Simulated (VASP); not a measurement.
## Lu: relaxation of cell and atoms with r2SCAN

Crystal: Lu.

```xyz
1
Lattice="-1.9450 1.9450 1.9450 1.9450 -1.9450 1.9450 1.9450 1.9450 -1.9450" Properties=species:S:1:pos:R:3 pbc="T T T"
Lu    0.0000    0.0000    0.0000
```

This isn't the form of Lu at room conditions, which is hcp.

| Quantity | Value |
| --- | --- |
| Program | VASP 6.6.1 |
| Task | relaxation of cell and atoms |
| Functional | r2SCAN |
| Potentials or basis | VASP PAW PBE potentials, release 64 (Lu) |
| Cutoff | 660 eV |
| k mesh | 8 × 8 × 8 |
| Occupations | methfessel-paxton, width 0.05 eV |
| Spin | no spin polarisation |
| Target pressure | 5 GPa |
| Dipole correction | no |
| Further INCAR settings | ALGO = Normal; EDIFF = 1e-07; IBRION = 2; EDIFFG = -0.02; NSW = 80; ISIF = 3 |

* Relaxed volume: 27.04 Å³/atom
* Relaxed cell: a = 3.275 Å, b = 3.275 Å, c = 3.275 Å, α = 109.47°, β = 109.47°, γ = 109.47°
* Space group after relaxing (to 0.1 Å): Im-3m (No. 229)
* Energy change on relaxing (the run minimises the enthalpy): +41.1 meV/atom
* Ionic steps: 4
* Pressure after relaxing: 5.0 GPa
* Band gap on the k mesh: zero (an odd number of electrons rules out a gap without spin polarisation)

Step by step:
```tsv
step	energy change (eV)	largest force (eV/Å)	pressure (GPa)	volume (Å³)
1	0.0000	0.0000	0.36	29.43
2	0.0858	0.0000	7.90	25.95
3	0.0369	0.0000	4.66	27.17
4	0.0411	0.0000	4.96	27.04
```

Final structure:
```yaml
crystal:
  lattice:
    - [-1.89082, 1.89082, 1.89082]
    - [1.89082, -1.89082, 1.89082]
    - [1.89082, 1.89082, -1.89082]
  atoms:
    - { symbol: Lu, position: [0.00000, 0.00000, 0.00000] }
```

Levels at points of the mesh, in eV from the Fermi level:
| k point | band 8 | band 9 | band 10 | band 11 | band 12 | band 13 | band 14 | band 15 | band 16 |
| --- | --- | --- | --- | --- | --- | --- | --- | --- | --- |
| (0.00, 0.00, 0.00) | -5.29 | -5.18 | -5.18 | -5.18 | -5.15 | 2.50 | 2.50 | 2.50 | 4.84 |
| (0.50, 0.00, 0.00) | -5.21 | -5.19 | -5.19 | -5.17 | -2.77 | 0.45 | 0.52 | 4.73 | 5.74 |
| (0.50, 0.50, 0.50) | -5.24 | -5.17 | -5.17 | -5.17 | -1.94 | -1.94 | 6.54 | 6.54 | 6.54 |

Wall time 12 min on 1 thread of Intel(R) Xeon(R) 6975P-C (Granite Rapids) (shared host), peak memory 0.2 GiB.

Caveat: the cell is relaxed towards a set pressure, so the run minimises the enthalpy, not the energy; the PAW data sets were made with another functional, which shifts forces and pressure a little; spin-orbit coupling is left out, which moves the levels of the heavy elements.
